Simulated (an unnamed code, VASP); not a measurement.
# Hf3TiN4 in VASP and in the unnamed code

The input INCAR:

```
  PREC = Accurate
  ENCUT = 520
  EDIFF = 1E-6
  ISMEAR = 0
  SIGMA = 0.1
  LREAL = F
  LASPH = T
  NELM = 100
  ALGO = Normal
  ISIF = 2
  LWAVE = F
  LCHARG = F
  GGA = PE
  NBANDS = 41
```

The input KPOINTS:

```
Automatic mesh
0
Gamma
  8 8 8
```

Contents of POSCAR:

```
Hf3TiN4
1.0
    4.4904644000      0.0000000000      0.0000000000
    0.0000000000      4.4904644000      0.0000000000
    0.0000000000      0.0000000000      4.4904644000
Hf Ti N
3 1 4
Direct
    0.5000000000      0.0000000000      0.0000000000
    0.0000000000      0.0000000000      0.5000000000
    0.0000000000      0.5000000000      0.0000000000
    0.5000000000      0.5000000000      0.5000000000
    0.0000000000      0.5000000000      0.5000000000
    0.5000000000      0.5000000000      0.0000000000
    0.0000000000      0.0000000000      0.0000000000
    0.5000000000      0.0000000000      0.5000000000
```

Input for the unnamed code:

```yaml
crystal:
  lattice:
    - [4.4904644, 0.0, 0.0]
    - [0.0, 4.4904644, 0.0]
    - [0.0, 0.0, 4.4904644]
  atoms:
    - { symbol: Hf, position: [0.5, 0.0, 0.0] }
    - { symbol: Hf, position: [0.0, 0.0, 0.5] }
    - { symbol: Hf, position: [0.0, 0.5, 0.0] }
    - { symbol: Ti, position: [0.5, 0.5, 0.5] }
    - { symbol: "N", position: [0.0, 0.5, 0.5] }
    - { symbol: "N", position: [0.5, 0.5, 0.0] }
    - { symbol: "N", position: [0.0, 0.0, 0.0] }
    - { symbol: "N", position: [0.5, 0.0, 0.5] }
basis:
  ecutwfc: 420
kpoints:
  mp_grid: { grid: [8, 8, 8] }
  band_path:
    path:
      - [[0.0, 0.0, 0.0], [0.0, 0.5, 0.0], [0.5, 0.5, 0.0], [0.0, 0.0, 0.0], [0.5, 0.5, 0.5], [0.0, 0.5, 0.0]]
      - [[0.5, 0.5, 0.5], [0.5, 0.5, 0.0]]
    npoints: 14
hamiltonian:
  xc: pbe
scf:
  occupations: { method: gaussian, width: 0.1 }
  n_extra_bands: 20
output:
  forces: true
  stress: true
  eigenvalues: true
  populations: true
  dos: { projected: true, de: 0.02, nscf_kmesh: { grid: [10, 10, 10] } }
  bader: true
  write_density: true
  write_potential: true
  elf: true
  volumetric_format: npy
```

Alike in both runs: task single point; functional PBE; k mesh 8 × 8 × 8; occupations gaussian, width 0.1 eV; no spin polarisation.

```csv
,VASP,unnamed code
version,VASP 6.6.1,unnamed code
potentials or method,"VASP PAW PBE potentials, release 64 (Hf_pv, Ti_sv, N)","scalar-relativistic, plane waves, PAW"
plane-wave cutoff (eV),520,420
valence electrons in the cell,62,110
```

```tsv
	VASP	unnamed code	unnamed code less VASP
gap on the k mesh at the Fermi level (eV)	none	none	-
pressure (GPa)	-1.8	0.0	+1.81
```

A gap of «none» marks a metal or a gap that the smearing closes. With one functional, cell and mesh, what is left measures potentials, basis and numerics. VASP's potentials hold 62 valence electrons a cell and the unnamed code's 110, so a difference there can come from the potentials and not from the codes.

Neither program's run includes spin-orbit coupling.

Run times:

|  | VASP | unnamed code |
| --- | --- | --- |
| wall time | not given | 28 s |
| run on | 1 core | 4 threads |
| processor | Intel Xeon Platinum 8124M (Skylake/Cascade Lake) | Arm Neoverse V1 |
| launch command | `mpirun -np 1 vasp_std > vasp.out` | `dft run input.yaml --threads 4 --pin off --max-ram 8192MiB --backend cpu --events-out ev --progress --plain --runs-dir out` |

Each run was timed once on a shared host, so it is rough. A time includes anything else that the run computed. The unnamed code was a development build.
